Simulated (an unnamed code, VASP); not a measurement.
**Two plane-wave programs on AlNi**

```
Al Ni
1.0
     2.86316    0.00000    0.00000
     0.00000    4.04912    0.00000
     0.00000    0.00000   27.14735
Al Ni
7 7
Direct
  0.00000 0.50000 0.27371
  0.00000 0.00000 0.35051
  0.00000 0.50000 0.42566
  0.00000 0.00000 0.50000
  0.00000 0.50000 0.57434
  0.00000 0.00000 0.64949
  0.00000 0.50000 0.72629
  0.50000 0.00000 0.28019
  0.50000 0.50000 0.35170
  0.50000 0.00000 0.42473
  0.50000 0.50000 0.50000
  0.50000 0.00000 0.57527
  0.50000 0.50000 0.64830
  0.50000 0.00000 0.71981
```

Alike in both runs: functional r2SCAN; k mesh 12 × 9 × 1; occupations gaussian, width 0.1 eV; no spin polarisation.

The unnamed code relaxed the structure, and its values are those at the end. VASP's run is a single point on that final structure, the one shown.

|  | VASP | unnamed code |
| --- | --- | --- |
| version | VASP 6.6.1 | unnamed code |
| potentials or method | VASP PAW PBE potentials, release 64 (Al, Ni) | scalar-relativistic, plane waves, PAW |
| plane-wave cutoff (eV) | 520 | 500 |
| valence electrons in the cell | 91 | 147 |

VASP gave:

| Property | Result |
| --- | --- |
| gap on the k mesh at the Fermi level (eV) | none |
| rms of the force components (eV/Å) | 0.007 |

Question: What did the unnamed code give for the same quantities?

Answer: gap on the k mesh at the Fermi level (eV): none; rms of the force components (eV/Å): 0.000.

VASP's potentials were made for PBE, not for r2SCAN. A gap of «none» marks a metal or a gap that the smearing closes. VASP's potentials hold 91 valence electrons a cell and the unnamed code's 147, so a difference there can come from the potentials and not from the codes. The unnamed code's warnings: xc potential rough in thin density.

Time and hardware:

- unnamed code: 14 min of wall time on 2 threads of an Arm Neoverse V1, started by `dft run input.yaml --threads 2 --pin off --max-ram 5120MiB --backend cpu --events-out ev --progress --plain --runs-dir out`.

Each run was timed once on a host shared with other jobs, which can slow it. The unnamed code's time covers its whole relaxation, of 5 steps. The unnamed code was a development build. These times show the scale of the cost.
